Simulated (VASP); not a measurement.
# Si3Ni4 in VASP: single point with PBE

Aim: the single point of Si3Ni4 with PBE.

All numbers are computed with VASP 6.6.1; they aren't measurements. Logs are shortened: lines on timing, memory, paths and dates and some standing lists are left out, and cuts for length are marked.

## 1. The cell of the first run

The cell holds a slab with vacuum, 14 atoms: a = 3.055 Å, b = 3.258 Å, c = 30.613 Å, α = 90.00°, β = 90.00°, γ = 90.00°.

## 2. Single point, PBE

INCAR

```
SYSTEM = Si3Ni4
PREC = Accurate ; ENCUT = 520
EDIFF = 1E-6 ; ISMEAR = 0
SIGMA = 0.1 ; LREAL = .False.
LASPH = .True. ; NELM = 120
ALGO = Normal ; ISIF = 2
LWAVE = .False. ; LCHARG = .False.
LDIPOL = .True. ; IDIPOL = 3
DIPOL = 0.5 0.5 0.500 ; GGA = PE
NBANDS = 65 ; GGA_COMPAT = .False.
NELMDL = -8
```

KPOINTS

```
regular mesh
0
Gamma
  11 11 1
  0 0 0
```

POSCAR

```
Si3Ni4
1.0
    3.0552835571      0.0000000000      0.0000000000
    0.0000000000      3.2583147393      0.0000000000
    0.0000000000      0.0000000000     30.6134551586
Ni Si
8 6
Direct
    0.5000000000      0.5000000000      0.2512108713
    0.0000000000      0.0000000000      0.2939838890
    0.5000000000      0.5000000000      0.3993442175
    0.0000000000      0.0000000000      0.4475184484
    0.5000000000      0.5000000000      0.5524815758
    0.0000000000      0.0000000000      0.6006557954
    0.5000000000      0.5000000000      0.7060160955
    0.0000000000      0.0000000000      0.7487890889
    0.5000000000      0.5000000000      0.3218060433
    0.0000000000      0.0000000000      0.3697763451
    0.5000000000      0.5000000000      0.4757241161
    0.0000000000      0.0000000000      0.5242759096
    0.5000000000      0.5000000000      0.6302236680
    0.0000000000      0.0000000000      0.6781939361
```

Potentials or basis: VASP PAW PBE potentials, release 64 (Ni, Si).

Command:

```
$ cat potpaw_PBE.64/Ni/POTCAR potpaw_PBE.64/Si/POTCAR > POTCAR
$ mpirun -np 1 vasp_std > vasp.out
```

OUTCAR:

```text
SYSTEM = Si3Ni4
   PREC = Accurate
   ENCUT = 520
   EDIFF = 1E-6
   ISMEAR = 0
   LREAL = .False.
   LASPH = .True.
   NELM = 120
   ISIF = 2
   GGA = PE
   NELMDL = -8

 ion  position               nearest neighbor table
   1  0.500  0.500  0.251-   9 2.16   2 2.59   2 2.59   2 2.59   2 2.59
   2  0.000  0.000  0.294-  10 2.32   9 2.39   9 2.39   9 2.39   9 2.39   1 2.59   1 2.59   1 2.59
                             1 2.59
   3  0.500  0.500  0.399-  11 2.34   9 2.37  10 2.41  10 2.41  10 2.41  10 2.41   4 2.68   4 2.68
                             4 2.68   4 2.68
   4  0.000  0.000  0.448-  12 2.35  10 2.38  11 2.39  11 2.39  11 2.39  11 2.39   3 2.68   3 2.68
                             3 2.68   3 2.68
   5  0.500  0.500  0.552-  11 2.35  13 2.38  12 2.39  12 2.39  12 2.39  12 2.39   6 2.68   6 2.68
                             6 2.68   6 2.68
   6  0.000  0.000  0.601-  12 2.34  14 2.37  13 2.41  13 2.41  13 2.41  13 2.41   5 2.68   5 2.68
                             5 2.68   5 2.68
   7  0.500  0.500  0.706-  13 2.32  14 2.39  14 2.39  14 2.39  14 2.39   8 2.59   8 2.59   8 2.59
                             8 2.59
   8  0.000  0.000  0.749-  14 2.16   7 2.59   7 2.59   7 2.59   7 2.59
   9  0.500  0.500  0.322-   1 2.16   3 2.37   2 2.39   2 2.39   2 2.39   2 2.39  10 2.67  10 2.67
                            10 2.67  10 2.67
  10  0.000  0.000  0.370-   2 2.32   4 2.38   3 2.41   3 2.41   3 2.41   3 2.41   9 2.67   9 2.67
                             9 2.67   9 2.67
  11  0.500  0.500  0.476-   3 2.34   5 2.35   4 2.39   4 2.39   4 2.39   4 2.39  12 2.68  12 2.68
                            12 2.68  12 2.68
  12  0.000  0.000  0.524-   6 2.34   4 2.35   5 2.39   5 2.39   5 2.39   5 2.39  11 2.68  11 2.68
                            11 2.68  11 2.68
  13  0.500  0.500  0.630-   7 2.32   5 2.38   6 2.41   6 2.41   6 2.41   6 2.41  14 2.67  14 2.67
                            14 2.67  14 2.67
  14  0.000  0.000  0.678-   8 2.16   6 2.37   7 2.39   7 2.39   7 2.39   7 2.39  13 2.67  13 2.67
                            13 2.67  13 2.67

  LATTYP: Found a simple orthorhombic cell.
 ALAT       =     3.0552835571
 B/A-ratio  =     1.0664524842
 C/A-ratio  =    10.0198409040

  Lattice vectors:

 A1 = (   3.0552835571,   0.0000000000,   0.0000000000)
 A2 = (   0.0000000000,   3.2583147393,   0.0000000000)
 A3 = (   0.0000000000,   0.0000000000,  30.6134551586)

Analysis of symmetry for initial positions (statically):
=====================================================================
 Subroutine PRICEL returns:
 Original cell was already a primitive cell.

 Routine SETGRP: Setting up the symmetry group for a
 simple orthorhombic supercell.

 Subroutine GETGRP returns: Found  8 space group operations
 (whereof  4 operations were pure point group operations)
 out of a pool of  8 trial point group operations.

The static configuration has the point symmetry C_2v.
 The point group associated with its full space group is D_2h.

Analysis of symmetry for dynamics (positions and initial velocities):
=====================================================================
 Subroutine PRICEL returns:
 Original cell was already a primitive cell.

 Routine SETGRP: Setting up the symmetry group for a
 simple orthorhombic supercell.

 Subroutine GETGRP returns: Found  8 space group operations
 (whereof  4 operations were pure point group operations)
 out of a pool of  8 trial point group operations.

The dynamic configuration has the point symmetry C_2v.
 The point group associated with its full space group is D_2h.

 Subroutine INISYM returns: Found  8 space group operations
 (whereof  4 operations are pure point group operations),
 and found     1 'primitive' translations

----------------------------------------------------------------------------------------

                                     Primitive cell

  volume of cell :     304.7593

  direct lattice vectors                    reciprocal lattice vectors
     3.055283557  0.000000000  0.000000000     0.327301863  0.000000000  0.000000000
     0.000000000  3.258314739  0.000000000     0.000000000  0.306907122  0.000000000
     0.000000000  0.000000000 30.613455159     0.000000000  0.000000000  0.032665375

  length of vectors
     3.055283557  3.258314739 30.613455159     0.327301863  0.306907122  0.032665375

  position of ions in fractional coordinates (direct lattice)
     0.500000000  0.500000000  0.251210871
     0.000000000  0.000000000  0.293983889
     0.500000000  0.500000000  0.399344218
     0.000000000  0.000000000  0.447518448
     0.500000000  0.500000000  0.552481576
     0.000000000  0.000000000  0.600655795
     0.500000000  0.500000000  0.706016095
     0.000000000  0.000000000  0.748789089
     0.500000000  0.500000000  0.321806043
     0.000000000  0.000000000  0.369776345
     0.500000000  0.500000000  0.475724116
     0.000000000  0.000000000  0.524275910
     0.500000000  0.500000000  0.630223668
     0.000000000  0.000000000  0.678193936

  ion indices of the primitive-cell ions
   primitive index   ion index
                 1           1
                 2           2
                 3           3
                 4           4
                 5           5
                 6           6
                 7           7
                 8           8
                 9           9
                10          10
                11          11
                12          12
                13          13
                14          14

----------------------------------------------------------------------------------------

 KPOINTS: regular mesh

Automatic generation of k-mesh.
 Grid dimensions read from file:
 generate k-points for:   11   11    1

 Generating k-lattice:

  Cartesian coordinates                     Fractional coordinates (reciprocal lattice)
     0.029754715  0.000000000  0.000000000     0.090909091  0.000000000  0.000000000
     0.000000000  0.027900647  0.000000000     0.000000000  0.090909091  0.000000000
     0.000000000  0.000000000  0.032665375     0.000000000  0.000000000  1.000000000

  Length of vectors
     0.029754715  0.027900647  0.032665375

  Shift w.r.t. Gamma in fractional coordinates (k-lattice)
     0.000000000  0.000000000  0.000000000

 Subroutine IBZKPT returns following result:
 ===========================================

 Found     36 irreducible k-points:

 Following reciprocal coordinates:
            Coordinates               Weight
  0.000000  0.000000  0.000000      1.000000
  0.090909  0.000000  0.000000      2.000000
  0.181818  0.000000  0.000000      2.000000
  0.272727  0.000000  0.000000      2.000000
  0.363636  0.000000  0.000000      2.000000
  0.454545  0.000000  0.000000      2.000000
[... 16 lines left out ...]
  0.363636  0.272727  0.000000      4.000000
  0.454545  0.272727  0.000000      4.000000
 [... further k-points ...]
   k-points           NKPTS =     36   k-points in BZ     NKDIM =     36   number of bands    NBANDS=     65
   number of dos      NEDOS =    301   number of ions     NIONS =     14
   total plane-waves  NPLWV = 138240
   dimension x,y,z NGX =    24 NGY =   24 NGZ =  240
   dimension x,y,z NGXF=    48 NGYF=   48 NGZF=  480
   ions per type =               8   6
   NGX,Y,Z   is equivalent  to a cutoff of  13.06, 12.25, 13.03 a.u.
   NGXF,Y,Z  is equivalent  to a cutoff of  26.12, 24.49, 26.07 a.u.
 SYSTEM =  Si3Ni4
   PREC   = accura    normal or accurate (medium, high low for compatibility)
   ISTART =      0    job   : 0-new  1-cont  2-samecut
   ICHARG =      2    charge: 1-file 2-atom 10-const
   ISPIN  =      1    spin polarized calculation?
   LNONCOLLINEAR =      F non collinear calculations
   LSORBIT =      F    spin-orbit coupling
   LASPH  =      T    aspherical Exc in radial PAW
   ENCUT  =  520.0 eV  38.22 Ry    6.18 a.u.   5.68  6.06 56.92*2*pi/ulx,y,z
   NELM   =    120;   NELMIN=  2; NELMDL= -8     # of ELM steps
   EDIFF  = 0.1E-05   stopping-criterion for ELM
   LREAL  =      F    real-space projection
   EDIFFG = 0.1E-04   stopping-criterion for IOM
   NSW    =      0    number of steps for IOM
   IBRION =     -1    ionic relax: 0-MD 1-quasi-New 2-CG
   NFREE  =      0    steps in history (QN), initial steepest desc. (CG)
   ISIF   =      2    stress and relaxation
   ISYM   =      2    0-nonsym 1-usesym 2-fastsym
   POTIM  = 0.5000    time-step for ionic-motion
   TEBEG  =    0.0;   TEEND  =   0.0 temperature during run
   PSTRESS=    0.0 pullay stress
   NELECT =     104.0000    total number of electrons
   NUPDOWN=      -1.0000    fix difference up-down
   EMIN   =  10.00;   EMAX   =-10.00  energy-range for DOS
   EFERMI =   0.00;   METHOD = LEGACY
   ISMEAR =     0;   SIGMA  =   0.10  broadening in eV -4-tet -1-fermi 0-gaus
   EFERMI_NEDOS =   21; number of points for ismear=-14 and -15
   IALGO  =     38    algorithm
   IMIX   =      4    mixing-type and parameters
     AMIX     =   0.40;   BMIX     =  1.00
     AMIX_MAG =   1.60;   BMIX_MAG =  1.00
  volume/ion in A,a.u.               =      21.77       146.90
  Fermi-wavevector in a.u.,A,eV,Ry     =   1.144020  2.161884 17.807059  1.308782
  Thomas-Fermi vector in A             =   2.280713
   LORBIT       =      0    0 simple, 1 ext, 2 COOP (PROOUT), +10 PAW based schemes
   GGA     = PE    functional components
   LHFCALC =     F    Hartree Fock is set to
   AEXX    =    0.0000 exact exchange contribution
   IVDW    =     0    specifies the selected vdW correction
   LEPSILON=     F    determine dielectric tensor
   LRPA    =     F    only Hartree local field effects (RPA)
 non-spin polarized calculation
 Gauss-broadening in eV      SIGMA  =   0.10
  energy-cutoff  :      520.00
  volume of cell :      304.76
 maximum number of plane-waves:      8284
 NGX is ok and might be reduce to    24
   NGX = 11   NGY = 13   NGZ =113

 dipolmoment           0.000000      0.000000      0.000000 electrons x Angstroem

 number of electron     104.0000072 magnetization

 dipolmoment           0.000000      0.000000     -0.000000 electrons x Angstroem

 Free energy of the ion-electron system (eV)
  ---------------------------------------------------
  ext. energy  EPLUGINS =         0.00000000
  ---------------------------------------------------
  free energy    TOTEN  =       -78.55669975 eV

  energy without entropy =      -78.52860971  energy(sigma->0) =      -78.54265473

 E-fermi :   3.8056     XC(G=0):  -7.3849

 val. band max:        3.7630228718   @ k =   0.4545   0.4545   0.0000
 cond. band min:       3.8186792765   @ k =   0.3636   0.4545   0.0000
 fundamental gap:      0.0556564047
 Fermi energy:         3.8056115521

 k-point     1 :       0.0000    0.0000    0.0000
  band No.  band energies     occupation
      1      -9.7288      2.00000
      2      -9.3942      2.00000
      3      -9.1520      2.00000
      4      -6.2853      2.00000
      5      -5.4459      2.00000
      6      -4.5874      2.00000
[... 56 lines left out ...]
     63       7.7343      0.00000
     64       7.8269      0.00000

 k-point     2 :       0.0909    0.0000    0.0000
  band No.  band energies     occupation
      1      -9.6006      2.00000
      2      -9.2677      2.00000
      3      -9.0280      2.00000
      4      -6.1561      2.00000
      5      -5.3238      2.00000
      6      -4.4801      2.00000
[... 1530 lines left out ...]
     63       7.1869      0.00000
     64       7.2267      0.00000

 [... further k-points ...]

 [bands above 64 left out]

------------------------ aborting loop because EDIFF is reached ----------------------------------------

 vacuum level on the upper side and lower side of the slab       (xc-potential included)        -0.197        -0.197

  FORCE on cell =-STRESS in cart. coord.  units (eV):
  Direction    XX          YY          ZZ          XY          YZ          ZX
  --------------------------------------------------------------------------------------
  -------------------------------------------------------------------------------------
  Total       -4.8503436     -3.6983242      0.3951859      0.0000000      0.0000000      0.0000000
  in kB      -25.4991783    -19.4427930      2.0775676      0.0000000      0.0000000      0.0000000
  external PRESSURE =     -14.2881346 kB  Pullay stress =       0.0000000 kB

 VOLUME and BASIS-vectors are now :
 -----------------------------------------------------------------------------
  energy-cutoff  :      520.00
  volume of cell :      304.76
      direct lattice vectors                 reciprocal lattice vectors
     3.055283557  0.000000000  0.000000000     0.327301863  0.000000000  0.000000000
     0.000000000  3.258314739  0.000000000     0.000000000  0.306907122  0.000000000
     0.000000000  0.000000000 30.613455159     0.000000000  0.000000000  0.032665375

 POSITION                                       TOTAL-FORCE (eV/Angst)
 -----------------------------------------------------------------------------------
      1.52764      1.62916      7.69043         0.000000      0.000000     -0.035711
      0.00000      0.00000      8.99986         0.000000      0.000000     -0.022168
      1.52764      1.62916     12.22531         0.000000      0.000000      0.000261
      0.00000      0.00000     13.70009         0.000000      0.000000     -0.012383
      1.52764      1.62916     16.91337         0.000000      0.000000      0.012383
      0.00000      0.00000     18.38815         0.000000      0.000000     -0.000261
      1.52764      1.62916     21.61359         0.000000      0.000000      0.022168
      0.00000      0.00000     22.92302         0.000000      0.000000      0.035711
      1.52764      1.62916      9.85159         0.000000      0.000000      0.030314
      0.00000      0.00000     11.32013         0.000000      0.000000      0.014062
      1.52764      1.62916     14.56356         0.000000      0.000000      0.002226
      0.00000      0.00000     16.04990         0.000000      0.000000     -0.002226
      1.52764      1.62916     19.29332         0.000000      0.000000     -0.014062
      0.00000      0.00000     20.76186         0.000000      0.000000     -0.030314
 -----------------------------------------------------------------------------------
    total drift:                                0.000000     -0.000000      0.000048

  FREE ENERGIE OF THE ION-ELECTRON SYSTEM (eV)
  ---------------------------------------------------
  free  energy   TOTEN  =       -78.5566997473 eV

  energy  without entropy=      -78.5286097131  energy(sigma->0) =      -78.54265473

 vacuum level on the upper side and lower side of the slab         7.741         7.741
```

Wall time 24 min (1 thread of Intel Xeon Platinum 8488C (Sapphire Rapids), shared host); peak memory 0.7 GiB.

What came out:

* Free energy: -78.5567 eV
* Largest force: 0.036 eV/Å
* Band gap on the k mesh: zero (bands 52 and 53 overlap by 0.68 eV)

Forces on the atoms (eV/Å):
```
Ni   0.000  0.000 -0.036
Ni   0.000  0.000 -0.022
Ni   0.000  0.000  0.000
Ni   0.000  0.000 -0.012
Ni   0.000  0.000  0.012
Ni   0.000  0.000  0.000
Ni   0.000  0.000  0.022
Ni   0.000  0.000  0.036
Si   0.000  0.000  0.030
Si   0.000  0.000  0.014
Si   0.000  0.000  0.002
Si   0.000  0.000 -0.002
Si   0.000  0.000 -0.014
Si   0.000  0.000 -0.030
```
